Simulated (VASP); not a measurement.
Runs of VASP 6.6.1 on BW2. The structure is that of space group I4/mcm (No. 140), or close to it. The cells are those of the table. 

```csv
cell,gap on the mesh (eV),pressure (GPa),largest force (eV/Å)
"a = 4.423 Å, angles 106.0, 106.0, 116.7°, 6 atoms",none,44.6,0.07
"a = 4.495 Å, angles 103.8, 103.8, 121.5°, 6 atoms",none,33.5,0.70
"a = 4.740 Å, angles 107.2, 107.2, 114.2°, 6 atoms",none,-30.1,0.33
"a = 4.427 Å, angles 105.6, 105.6, 117.5°, 6 atoms",none,44.6,0.18
"a = 4.482 Å, angles 104.5, 104.5, 119.9°, 6 atoms",none,(b),0.44
"a = 4.413 Å, angles 107.2, 107.2, 114.2°, 6 atoms",none,(a),0.29
"a = 4.746 Å, angles 106.4, 106.4, 115.9°, 6 atoms",none,-30.6,0.23
"a = 4.471 Å, angles 105.2, 105.2, 118.3°, 6 atoms",none,31.7,0.23
```

Alike in all rows: task single point; level PBEsol; potentials or basis VASP PAW PBE potentials, release 64 (B, W_sv); no spin polarisation; k mesh 12 × 12 × 12; cutoff (eV) 500; smearing gaussian 0.15 eV.

Problem. Fill in the values left out.

Solution. (a) 45.2; (b) 32.4.

Caveats: the PAW data sets were made with another functional, which shifts forces and pressure a little; spin-orbit coupling is left out, which moves the levels of the heavy elements; the stress differs along the axes, from 41 to 47 GPa (at least some runs); the stress differs along the axes, from 23 to 55 GPa (at least some runs); the stress differs along the axes, from -38 to -26 GPa (at least some runs); the cell stands under pressure (at least some runs); the stress differs along the axes, from 26 to 46 GPa (at least some runs).

A k mesh can miss the band edges, and the runs leave out spin-orbit coupling on W.

A gap of «none» marks levels without a gap at the run's occupations.

Time and hardware: 8 timed runs behind this (PBEsol single point; inputs of 6 atoms) needed 3.5 to 12 min of wall time each (median 5.3 min), on one MPI rank of virtual AMD Turin. Launch command: `mpirun -np 1 vasp_std > vasp.out`. The hosts were shared, so the times are rough.
